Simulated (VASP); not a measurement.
# TaC (Fm-3m) in VASP: a series of runs

TaC is run at these levels: LDA; tasks: single point, relaxation of cell and atoms.

All numbers are computed with VASP 6.6.1; they aren't measurements. Logs are shortened: lines on timing, memory, paths and dates and some standing lists are left out, and cuts for length are marked.

## (1) The cell of the first run

It takes space group Fm-3m (No. 225, cubic). Conventional cell: a = 4.406 Å, b = 4.406 Å, c = 4.406 Å, α = 90.00°, β = 90.00°, γ = 90.00°. Ta (site symmetry m-3m) has 6 C at 2.20 Å within 2.9 Å. C (site symmetry m-3m) has 6 Ta at 2.20 Å within 2.9 Å.

## (2) Single point, LDA

INCAR reads:

```
PREC     = Accurate       # precision mode
ENCUT    = 600            # plane-wave cutoff, eV
EDIFF    = 1E-6           # SCF threshold, eV
ISMEAR   = -1             # smearing method
SIGMA    = 0.1            # smearing width, eV
LREAL    = F              # projectors in reciprocal space
LASPH    = T              # aspherical terms in the spheres
NELM     = 120            # most SCF steps
ALGO     = Normal         # electronic algorithm
ISIF     = 2              # what is computed and relaxed
LWAVE    = F              # write WAVECAR
LCHARG   = T              # write CHGCAR
GGA      = CA             # functional
LELF     = T              # ELF
LVHAR    = T            
NBANDS   = 14             # bands
GGA_COMPAT= F
```

KPOINTS reads:

```
Automatic mesh
0
Gamma
  13 13 13
```

POSCAR reads:

```
TaC
1.0
    0.0000000000      2.2029193459      2.2029193459
    2.2029193459      0.0000000000      2.2029193459
    2.2029193459      2.2029193459      0.0000000000
Ta C
1 1
Direct
    0.0000000000      0.0000000000      0.0000000000
    0.5000000000      0.5000000000      0.5000000000
```

Potentials or basis: VASP PAW LDA potentials, release 64 (Ta_pv, C).

The run is started by

```bash
$ cat potpaw_LDA.64/Ta_pv/POTCAR potpaw_LDA.64/C/POTCAR > POTCAR
$ mpirun -np 1 vasp_std > vasp.out
```

OUTCAR:

```text
PREC = Accurate
   ENCUT = 600
   EDIFF = 1E-6
   ISMEAR = -1
   LREAL = F
   LASPH = T
   NELM = 120
   ISIF = 2
   GGA = CA

 ion  position               nearest neighbor table
   1  0.000  0.000  0.000-   2 2.20   2 2.20   2 2.20   2 2.20   2 2.20   2 2.20
   2  0.500  0.500  0.500-   1 2.20   1 2.20   1 2.20   1 2.20   1 2.20   1 2.20

  LATTYP: Found a face centered cubic cell.
 ALAT       =     4.4058386918

  Lattice vectors:

 A1 = (   0.0000000000,   2.2029193459,   2.2029193459)
 A2 = (   2.2029193459,   0.0000000000,   2.2029193459)
 A3 = (   2.2029193459,   2.2029193459,   0.0000000000)

Analysis of symmetry for initial positions (statically):
=====================================================================
 Subroutine PRICEL returns:
 Original cell was already a primitive cell.

 Routine SETGRP: Setting up the symmetry group for a
 face centered cubic supercell.

 Subroutine GETGRP returns: Found 48 space group operations
 (whereof 48 operations were pure point group operations)
 out of a pool of 48 trial point group operations.

The static configuration has the point symmetry O_h .

Analysis of symmetry for dynamics (positions and initial velocities):
=====================================================================
 Subroutine PRICEL returns:
 Original cell was already a primitive cell.

 Routine SETGRP: Setting up the symmetry group for a
 face centered cubic supercell.

 Subroutine GETGRP returns: Found 48 space group operations
 (whereof 48 operations were pure point group operations)
 out of a pool of 48 trial point group operations.

The dynamic configuration has the point symmetry O_h .

 Subroutine INISYM returns: Found 48 space group operations
 (whereof 48 operations are pure point group operations),
 and found     1 'primitive' translations

----------------------------------------------------------------------------------------

                                     Primitive cell

  volume of cell :      21.3809

  direct lattice vectors                    reciprocal lattice vectors
     0.000000000  2.202919346  2.202919346    -0.226971542  0.226971542  0.226971542
     2.202919346  0.000000000  2.202919346     0.226971542 -0.226971542  0.226971542
     2.202919346  2.202919346  0.000000000     0.226971542  0.226971542 -0.226971542

  length of vectors
     3.115398416  3.115398416  3.115398416     0.393126242  0.393126242  0.393126242

  position of ions in fractional coordinates (direct lattice)
     0.000000000  0.000000000  0.000000000
     0.500000000  0.500000000  0.500000000

[... 81 lines left out ...]
   NFREE  =      0    steps in history (QN), initial steepest desc. (CG)
   ISIF   =      2    stress and relaxation
   ISYM   =      2    0-nonsym 1-usesym 2-fastsym
   POTIM  = 0.5000    time-step for ionic-motion
   TEBEG  =    0.0;   TEEND  =   0.0 temperature during run
   PSTRESS=    0.0 pullay stress
   NELECT =      15.0000    total number of electrons
   NUPDOWN=      -1.0000    fix difference up-down
   EMIN   =  10.00;   EMAX   =-10.00  energy-range for DOS
   EFERMI =   0.00;   METHOD = LEGACY
   ISMEAR =    -1;   SIGMA  =   0.10  broadening in eV -4-tet -1-fermi 0-gaus
   EFERMI_NEDOS =   21; number of points for ismear=-14 and -15
   IALGO  =     38    algorithm
   IMIX   =      4    mixing-type and parameters
     AMIX     =   0.40;   BMIX     =  1.00
     AMIX_MAG =   1.60;   BMIX_MAG =  1.00
  volume/ion in A,a.u.               =      10.69        72.14
  Fermi-wavevector in a.u.,A,eV,Ry     =   1.454666  2.748920 28.790656  2.116053
  Thomas-Fermi vector in A             =   2.571790
   LORBIT       =      0    0 simple, 1 ext, 2 COOP (PROOUT), +10 PAW based schemes
   GGA     = CA    functional components
   LHFCALC =     F    Hartree Fock is set to
   AEXX    =    0.0000 exact exchange contribution
   IVDW    =     0    specifies the selected vdW correction
   LEPSILON=     F    determine dielectric tensor
   LRPA    =     F    only Hartree local field effects (RPA)
 non-spin polarized calculation
  energy-cutoff  :      600.00
  volume of cell :       21.38
 maximum number of plane-waves:       725
 NGX is ok and might be reduce to    28

 number of electron      15.0000000 magnetization

 Free energy of the ion-electron system (eV)
  ---------------------------------------------------
  ext. energy  EPLUGINS =         0.00000000
  ---------------------------------------------------
  free energy    TOTEN  =       -24.30063955 eV

  energy without entropy =      -24.28390524  energy(sigma->0) =      -24.29227240

 E-fermi :   8.6527     XC(G=0): -13.5515

 val. band max:        8.6157479578   @ k =   0.3846   0.1538   0.0769
 cond. band min:       8.6646708963   @ k =   0.0769   0.0000   0.0000
 fundamental gap:      0.0489229385
 Fermi energy:         8.6526876126

 k-point     1 :       0.0000    0.0000    0.0000
  band No.  band energies     occupation
      1     -26.1066      2.00000
      2     -26.1066      2.00000
      3     -26.1066      2.00000
      4      -6.2021      2.00000
      5       7.2192      2.00000
      6       7.2192      2.00000
      7       7.2192      2.00000
      8       8.2009      1.97841
      9       8.2009      1.97841
     10       8.2009      1.97841
     11       9.3131      0.00271
     12       9.3131      0.00271
     13      15.8070      0.00000
     14      18.8071      0.00000
[... 377 lines left out ...]
      1     -26.8238      2.00000
      2     -26.2846      2.00000
      3     -26.2410      2.00000
      4      -2.5680      2.00000
      5       1.0144      2.00000
      6       3.3854      2.00000
      7       3.8001      2.00000
      8       9.1376      0.01555
      9      11.7277      0.00000
     10      12.3927      0.00000
     11      16.2131      0.00000
     12      16.2441      0.00000
     13      19.1200      0.00000
     14      20.7675      0.00000

 [... further k-points ...]
[... 5 lines left out ...]
  --------------------------------------------------------------------------------------
  -------------------------------------------------------------------------------------
  Total        0.5050377      0.5050377      0.5050377      0.0000000      0.0000000      0.0000000
  in kB       37.8450109     37.8450109     37.8450109      0.0000000      0.0000000      0.0000000
  external PRESSURE =      37.8450109 kB  Pullay stress =       0.0000000 kB

 VOLUME and BASIS-vectors are now :
 -----------------------------------------------------------------------------
  energy-cutoff  :      600.00
  volume of cell :       21.38
      direct lattice vectors                 reciprocal lattice vectors
     0.000000000  2.202919346  2.202919346    -0.226971542  0.226971542  0.226971542
     2.202919346  0.000000000  2.202919346     0.226971542 -0.226971542  0.226971542
     2.202919346  2.202919346  0.000000000     0.226971542  0.226971542 -0.226971542

 POSITION                                       TOTAL-FORCE (eV/Angst)
 -----------------------------------------------------------------------------------
      0.00000      0.00000      0.00000        -0.000000     -0.000000     -0.000000
      2.20292      2.20292      2.20292         0.000000      0.000000      0.000000
 -----------------------------------------------------------------------------------
    total drift:                                0.000000      0.000000      0.000000

  FREE ENERGIE OF THE ION-ELECTRON SYSTEM (eV)
  ---------------------------------------------------
  free  energy   TOTEN  =       -24.3006395509 eV

  energy  without entropy=      -24.2839052430  energy(sigma->0) =      -24.29227240
```

OSZICAR:

```text
N       E                     dE             d eps       ncg     rms          rms(c)
DAV:   1     0.861650959516E+02    0.86165E+02   -0.85191E+03  2352   0.118E+03
DAV:   2    -0.249983591106E+02   -0.11116E+03   -0.10588E+03  2790   0.305E+02
DAV:   3    -0.277749919054E+02   -0.27766E+01   -0.27543E+01  2868   0.433E+01
DAV:   4    -0.277914197341E+02   -0.16428E-01   -0.16425E-01  2712   0.372E+00
DAV:   5    -0.277915106012E+02   -0.90867E-04   -0.90866E-04  2776   0.260E-01    0.260E+01
DAV:   6    -0.243582478094E+02    0.34333E+01   -0.74080E+00  2820   0.252E+01    0.950E+00
DAV:   7    -0.243381488116E+02    0.20099E-01   -0.65343E-01  3048   0.527E+00    0.624E+00
DAV:   8    -0.243102823659E+02    0.27866E-01   -0.14982E-01  2784   0.240E+00    0.138E+00
DAV:   9    -0.243006521876E+02    0.96302E-02   -0.21504E-02  2742   0.871E-01    0.116E-01
DAV:  10    -0.243006786800E+02   -0.26492E-04   -0.13208E-03  2886   0.358E-01    0.383E-02
DAV:  11    -0.243006401385E+02    0.38542E-04   -0.11695E-04  2862   0.843E-02    0.149E-02
DAV:  12    -0.243006395509E+02    0.58758E-06   -0.80339E-06  2646   0.236E-02
   1 F= -.24300640E+02 E0= -.24292272E+02  d E =-.167343E-01
```

stdout:

```text
POSCAR found type information on POSCAR TaC
 POSCAR found :  2 types and       2 ions
 scaLAPACK will be used
 LDA part: xc-table for (Slater(with rela. corr.)+CA(PZ))
 , standard interpolation
 POSCAR, INCAR and KPOINTS ok, starting setup
 FFT: planning ... GRIDC
 FFT: planning ... GRID_SOFT
 FFT: planning ... GRID
 WAVECAR not read
 entering main loop
```

Run time: 56 s. Hardware: 1 thread of Intel Xeon 8259CL, shared host; peak memory 0.17 GiB.

What came out:

- Free energy: -24.3006 eV
- Pressure: 3.8 GPa
- Band gap on the k mesh: zero (an odd number of electrons rules out a gap without spin polarisation)

Levels at points of the mesh, in eV from the Fermi level:
```tsv
k point	band 4	band 5	band 6	band 7	band 8	band 9	band 10	band 11	band 12	band 13
(0.00, 0.00, 0.00)	-14.85	-1.43	-1.43	-1.43	-0.45	-0.45	-0.45	0.66	0.66	7.15
```

Caveat: the cell stands under pressure; spin-orbit coupling is left out, which moves the levels of the heavy elements; an odd number of electrons without spin polarisation forces a metal; a magnetic or distorted state may lie lower.

## (3) Single point, LDA

INCAR reads:

```
ALGO     = Normal         # electronic algorithm
EDIFF    = 1E-6           # SCF threshold, eV
ENCUT    = 600            # plane-wave cutoff, eV
GGA_COMPAT= F            
ISIF     = 2              # what is computed and relaxed
ISMEAR   = -1             # smearing method
LASPH    = T              # aspherical terms in the spheres
LCHARG   = F              # write CHGCAR
LREAL    = F              # projectors in reciprocal space
LWAVE    = F              # write WAVECAR
NBANDS   = 14             # bands
NELM     = 120            # most SCF steps
PREC     = Accurate       # precision mode
SIGMA    = 0.1            # smearing width, eV
```

KPOINTS reads:

```
k-points
0
Gamma
  13 13 13
```

POSCAR is that of step 2.

Potentials or basis: VASP PAW LDA potentials, release 64 (Ta_pv, C).

The run is started by

```bash
$ cat potpaw_LDA.64/Ta_pv/POTCAR potpaw_LDA.64/C/POTCAR > POTCAR
$ mpirun -np 1 vasp_std > vasp.out
```

Run time: 57 s. Hardware: 1 thread of Intel Xeon 8259CL, shared host; peak memory 0.17 GiB.

Results (log left out):

* Free energy: -24.3006 eV
* Pressure: 3.8 GPa
* Band gap on the k mesh: zero (an odd number of electrons rules out a gap without spin polarisation)

Levels at points of the mesh, in eV from the Fermi level:
| k point | band 6 | band 7 | band 8 | band 9 | band 10 | band 11 |
| --- | --- | --- | --- | --- | --- | --- |
| (0.00, 0.00, 0.00) | -1.43 | -1.43 | -0.45 | -0.45 | -0.45 | 0.66 |

Caveat: the cell stands under pressure; spin-orbit coupling is left out, which moves the levels of the heavy elements; an odd number of electrons without spin polarisation forces a metal; a magnetic or distorted state may lie lower.

## (4) Relaxation of cell and atoms, LDA, target pressure 2 GPa, at which the enthalpy is minimised

This run uses another cell than the first one, of 10.99 Å³/atom.

INCAR reads:

```
SYSTEM = TaC
  PREC = Accurate
  ENCUT = 600
  EDIFF = 1E-7
  ISMEAR = -1
  SIGMA = 0.1
  LREAL = .False.
  LASPH = .True.
  NELM = 120
  ALGO = Normal
  ISIF = 3
  LWAVE = .False.
  LCHARG = .False.
  GGA = CA
  IBRION = 2
  NSW = 60
  EDIFFG = -0.05
  PSTRESS = 20.0
  GGA_COMPAT = .False.
  NELMIN = 4
```

KPOINTS reads:

```
Automatic mesh
0
Gamma
  13 13 13
  0 0 0
```

POSCAR reads:

```
TaC
1.0
    0.0000000000      2.2230000000      2.2230000000
    2.2230000000      0.0000000000      2.2230000000
    2.2230000000      2.2230000000      0.0000000000
Ta C
1 1
Direct
    0.0000000000      0.0000000000      0.0000000000
    0.5000000000      0.5000000000      0.5000000000
```

The run is started by

```bash
$ cat potpaw_LDA.64/Ta_pv/POTCAR potpaw_LDA.64/C/POTCAR > POTCAR
$ mpirun -np 1 vasp_std > vasp.out
```

Run time: 1.9 min. Hardware: 1 thread of Intel Xeon 8259CL, shared host; peak memory 0.17 GiB.

Results (log left out):

```yaml
Free_energy: -24.3033 eV
Relaxed_volume: 10.75 Å³/atom
Relaxed_cell: a = 3.121 Å, b = 3.121 Å, c = 3.121 Å, α = 60.00°, β = 60.00°, γ = 60.00°
Space_group_after_relaxing_to_0.1_Å: Fm-3m (No. 225)
Energy_change_on_relaxing_the_run_minimises_the_enthalpy: -3.1 meV/atom
Ionic_steps: 3
Pressure_after_relaxing: 1.8 GPa
Band_gap_on_the_k_mesh: zero (an odd number of electrons rules out a gap without spin polarisation)
```

Step by step:
```tsv
step	energy change (eV)	largest force (eV/Å)	pressure (GPa)	volume (Å³)
1	0.0000	0.0000	-5.83	21.97
2	0.0897	0.0000	25.20	20.31
3	-0.0062	0.0000	1.82	21.49
```

Final structure:
```xyz
2
Lattice="0.0000 2.2068 2.2068 2.2068 0.0000 2.2068 2.2068 2.2068 0.0000" Properties=species:S:1:pos:R:3 pbc="T T T"
Ta    0.0000    0.0000    0.0000
C     2.2068    2.2068    2.2068
```

Levels at points of the mesh, in eV from the Fermi level:
```tsv
k point	band 4	band 5	band 6	band 7	band 8	band 9	band 10	band 11
(0.00, 0.00, 0.00)	-14.82	-1.42	-1.42	-1.42	-0.45	-0.45	-0.45	0.65
```

Caveat: the cell is relaxed towards a set pressure, so the run minimises the enthalpy, not the energy; spin-orbit coupling is left out, which moves the levels of the heavy elements; an odd number of electrons without spin polarisation forces a metal; a magnetic or distorted state may lie lower. Zero-point motion and thermal expansion aren't in these numbers.

## (5) Relaxation of cell and atoms, LDA, target pressure 2 GPa, at which the enthalpy is minimised

This run uses another cell than the first one, of 10.99 Å³/atom.

INCAR reads:

```
PREC = Accurate ; ENCUT = 600
EDIFF = 1E-7 ; ISMEAR = -1
SIGMA = 0.1 ; LREAL = False
LASPH = True ; NELM = 120
ALGO = Normal ; ISIF = 3
LWAVE = False ; LCHARG = False
GGA = CA ; IBRION = 2
NSW = 60 ; EDIFFG = -0.05
PSTRESS = 20.0 ; GGA_COMPAT = False
NELMIN = 4
```

KPOINTS reads:

```
regular mesh
0
Gamma
  13 13 13
```

POSCAR is that of step 4.

The run is started by

```bash
$ cat potpaw_LDA.64/Ta_pv/POTCAR potpaw_LDA.64/C/POTCAR > POTCAR
$ mpirun -np 1 vasp_std > vasp.out
```

Run time: 1.8 min. Hardware: 1 thread of Intel Xeon 8259CL, shared host; peak memory 0.17 GiB.

It converged, with:

```yaml
Free_energy: -24.3033 eV
Relaxed_volume: 10.75 Å³/atom
Relaxed_cell: a = 3.121 Å, b = 3.121 Å, c = 3.121 Å, α = 60.00°, β = 60.00°, γ = 60.00°
Space_group_after_relaxing_to_0.1_Å: Fm-3m (No. 225)
Energy_change_on_relaxing_the_run_minimises_the_enthalpy: -3.1 meV/atom
Ionic_steps: 3
Pressure_after_relaxing: 1.8 GPa
Band_gap_on_the_k_mesh: zero (an odd number of electrons rules out a gap without spin polarisation)
```

The path:
| step | energy change (eV) | largest force (eV/Å) | pressure (GPa) | volume (Å³) |
| --- | --- | --- | --- | --- |
| 1 | 0.0000 | 0.0000 | -5.83 | 21.97 |
| 2 | 0.0897 | 0.0000 | 25.20 | 20.31 |
| 3 | -0.0062 | 0.0000 | 1.82 | 21.49 |

Final structure:
```
Ta C
1.0
     0.00000    2.20683    2.20683
     2.20683    0.00000    2.20683
     2.20683    2.20683    0.00000
Ta C
1 1
Direct
  0.00000 0.00000 0.00000
  0.50000 0.50000 0.50000
```

Levels at points of the mesh, in eV from the Fermi level:
| k point | band 5 | band 6 | band 7 | band 8 | band 9 | band 10 | band 11 |
| --- | --- | --- | --- | --- | --- | --- | --- |
| (0.00, 0.00, 0.00) | -1.42 | -1.42 | -1.42 | -0.45 | -0.45 | -0.45 | 0.65 |

Caveat: the cell is relaxed towards a set pressure, so the run minimises the enthalpy, not the energy; spin-orbit coupling is left out, which moves the levels of the heavy elements; an odd number of electrons without spin polarisation forces a metal; a magnetic or distorted state may lie lower.

The gap in the log of VASP goes by the Fermi energy; the results here count the filled bands.